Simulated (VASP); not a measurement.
Wanted: the native input for a VASP 6.6.1 run.

```yaml
Task: single point
Functional: PBE
Potentials_or_basis: VASP PAW PBE potentials, release 64 (Ir, Pd, Si)
Cutoff: 400 eV
k_mesh: 7 × 7 × 7
Occupations: fermi-dirac, width 0.0123 eV
Spin: no spin polarisation
Dipole_correction: no
k_mesh_for_the_DOS: 11 × 11 × 11
Occupations_for_the_DOS: tetrahedron
Further_INCAR_settings: ALGO = Normal; EDIFF = 1e-06
```

Crystal: SiIrPd3.

```
Ir Pd Si
1.0
     3.98316    0.00000    0.00000
     0.00000    3.98316    0.00000
     0.00000    0.00000    3.98316
Ir Pd Si
1 3 1
Direct
  0.00000 0.00000 0.00000
  0.00000 0.50000 0.50000
  0.50000 0.00000 0.50000
  0.50000 0.50000 0.00000
  0.50000 0.50000 0.50000
```

These files were run (other wordings do the same):

POSCAR

```
SiIrPd3
1.0
    3.9831590000      0.0000000000      0.0000000000
    0.0000000000      3.9831590000      0.0000000000
    0.0000000000      0.0000000000      3.9831590000
Ir Pd Si
1 3 1
Direct
    0.0000000000      0.0000000000      0.0000000000
    0.0000000000      0.5000000000      0.5000000000
    0.5000000000      0.0000000000      0.5000000000
    0.5000000000      0.5000000000      0.0000000000
    0.5000000000      0.5000000000      0.5000000000
```

INCAR.step1

```
  PREC = Accurate
  ENCUT = 400
  EDIFF = 1E-6
  ISMEAR = -1
  SIGMA = 0.0123
  LREAL = False
  LASPH = True
  NELM = 120
  ALGO = Normal
  ISIF = 2
  LWAVE = False
  LCHARG = True
  LMAXMIX = 4
  GGA = PE
  NBANDS = 30
  GGA_COMPAT = False
  NEDOS = 2001
  LORBIT = 11
```

KPOINTS.step1

```
regular mesh
0
Gamma
  7 7 7
```

INCAR.step2

```
  PREC = Accurate
  ENCUT = 400
  EDIFF = 1E-6
  ISMEAR = -5
  SIGMA = 0.0123
  LREAL = False
  LASPH = True
  NELM = 120
  ALGO = Normal
  ISIF = 2
  LWAVE = False
  LCHARG = False
  LMAXMIX = 4
  GGA = PE
  LORBIT = 11
  NEDOS = 2001
  ICHARG = 11
  GGA_COMPAT = False
```

KPOINTS.step2

```
regular mesh
0
Gamma
  11 11 11
```

Potentials or basis: VASP PAW PBE potentials, release 64 (Ir, Pd, Si).

Command:

```sh
$ cat potpaw_PBE.64/Ir/POTCAR potpaw_PBE.64/Pd/POTCAR potpaw_PBE.64/Si/POTCAR > POTCAR
$ cp INCAR.step1 INCAR
$ cp KPOINTS.step1 KPOINTS
$ mpirun -np 1 vasp_std > vasp.out
$ cp INCAR.step2 INCAR
$ cp KPOINTS.step2 KPOINTS
$ mpirun -np 1 vasp_std > vasp.out
```

It gave:

The valence electrons inside the program's atomic spheres are Ir 8.07; Pd 10.38; Si 2.15.

Run time: 69 s on 1 thread of Intel Xeon 8481C, on a shared host, peak memory 0.19 GiB.
